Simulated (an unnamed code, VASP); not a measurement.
HfBeC2N: VASP beside the unnamed code

Contents of INCAR:

```
PREC = Accurate
ENCUT = 600
EDIFF = 1E-7
ISMEAR = 0
SIGMA = 0.1
LREAL = False
LASPH = True
NELM = 100
ALGO = Normal
ISIF = 3
LWAVE = False
LCHARG = False
GGA = PE
IBRION = 2
NSW = 90
EDIFFG = -0.04
```

KPOINTS

```
Automatic mesh
0
Gamma
  6 6 6
```

POSCAR

```
HfBeC2N
1.0
    3.7189007200      0.0000000000      0.0000000000
    0.0000000000      3.7189007200      0.0000000000
    0.0000000000      0.0000000000      3.7189007200
Hf Be C N
1 1 2 1
Direct
    0.5000000000      0.5000000000      0.5000000000
    0.0000000000      0.0000000000      0.0000000000
    0.5000000000      0.0000000000      0.0000000000
    0.0000000000      0.5000000000      0.0000000000
    0.0000000000      0.0000000000      0.5000000000
```

Input for the unnamed code:

```yaml
crystal:
  lattice:
    - [3.71890072, 0.0, 0.0]
    - [0.0, 3.71890072, 0.0]
    - [0.0, 0.0, 3.71890072]
  atoms:
    - { symbol: Hf, position: [0.5, 0.5, 0.5] }
    - { symbol: Be, position: [0.0, 0.0, 0.0] }
    - { symbol: C, position: [0.5, 0.0, 0.0] }
    - { symbol: C, position: [0.0, 0.5, 0.0] }
    - { symbol: "N", position: [0.0, 0.0, 0.5] }
basis:
  ecutwfc: 420
kpoints:
  mp_grid: { grid: [6, 6, 6] }
hamiltonian:
  xc: pbe
scf:
  occupations: { method: gaussian, width: 0.1 }
  lower_state_search: "off"
output:
  forces: true
  stress: true
  eigenvalues: true
relax:
  adjacent_minimum: "off"
  f_tol: 0.04
  max_steps: 70
  cell: { stress_tol: 0.4 }
```

Alike in both runs: task relaxation of cell and atoms; functional PBE; k mesh 6 × 6 × 6; occupations gaussian, width 0.1 eV; no spin polarisation.

```csv
,VASP,unnamed code
version,VASP 6.6.1,unnamed code
potentials or method,"VASP PAW PBE potentials, release 64 (Hf_pv, Be, C, N)","scalar-relativistic, plane waves, PAW"
plane-wave cutoff (eV),600,420
valence electrons in the cell,25,41
```

|  | VASP | unnamed code | unnamed code less VASP |
| --- | --- | --- | --- |
| gap on the k mesh at the Fermi level, each at its own relaxed structure (eV) | none | none | - |
| relaxed volume (Å³/atom) | 8.99 | 9.06 | +0.068 |
| relaxed length of the cell vector where the two differ most in proportion (Å) | 3.827 | 3.837 | +0.0100 |

A gap of «none» marks a metal or a gap that the smearing closes. VASP's potentials hold 25 valence electrons a cell and the unnamed code's 41, so a difference there can come from the potentials and not from the codes.

Neither program's run includes spin-orbit coupling.

Wall times: PBE cell relaxation in the unnamed code, 16 s on one thread of Intel Xeon Platinum 8488C (Sapphire Rapids). Each time covers all that its run computed. The hosts were shared, so the times are rough. The unnamed code was a development build.
